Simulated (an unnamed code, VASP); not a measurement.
CuCl: VASP beside the unnamed code

INCAR

```
SYSTEM = CuCl
ALGO = Normal
EDIFF = 1E-6
ENCUT = 600
GGA = PE
GGA_COMPAT = .FALSE.
ISIF = 2
ISMEAR = -1
LASPH = .TRUE.
LCHARG = .FALSE.
LREAL = .FALSE.
LWAVE = .FALSE.
NBANDS = 16
NELM = 120
PREC = Accurate
SIGMA = 0.05
```

The input KPOINTS:

```
k-points
0
G
  13 13 13
  0 0 0
```

The input POSCAR:

```
CuCl
1.0
    0.0000000000      2.7369344184      2.7369344184
    2.7369344184      0.0000000000      2.7369344184
    2.7369344184      2.7369344184      0.0000000000
Cu Cl
1 1
Direct
    0.0000000000      0.0000000000      0.0000000000
    0.7500000000      0.7500000000      0.7500000000
```

Input for the unnamed code:

```yaml
crystal:
  lattice:
    - [0.0, 2.7369344184, 2.7369344184]
    - [2.7369344184, 0.0, 2.7369344184]
    - [2.7369344184, 2.7369344184, 0.0]
  atoms:
    - { symbol: Cu, position: [0.0, 0.0, 0.0] }
    - { symbol: Cl, position: [0.75, 0.75, 0.75] }
kpoints:
  mp_grid: { grid: [13, 13, 13] }
scf:
  occupations: { method: fermi_dirac, width: 0.05 }
hamiltonian:
  xc: pbe
  pseudopotentials: { kind: all_electron, lapw: { basis_error: 0.00025 } }
output:
  forces: true
  stress: true
  eigenvalues: true
```

Change from the starting cell: volume scaled by 1.03.

Alike in both runs: task single point; functional PBE; k mesh 13 × 13 × 13; occupations fermi-dirac, width 0.05 eV; no spin polarisation.

```csv
,VASP,unnamed code
version,VASP 6.6.1,unnamed code
potentials or method,"VASP PAW PBE potentials, release 64 (Cu, Cl), cutoff 600 eV","all-electron LAPW, scalar-relativistic"
```

The unnamed code gave:

* pressure (GPa): -1.2

Problem. Estimate VASP's values.

Solution. Pressure (GPa): -1.1.

The unnamed code ran all-electron here, and VASP with PAW potentials.
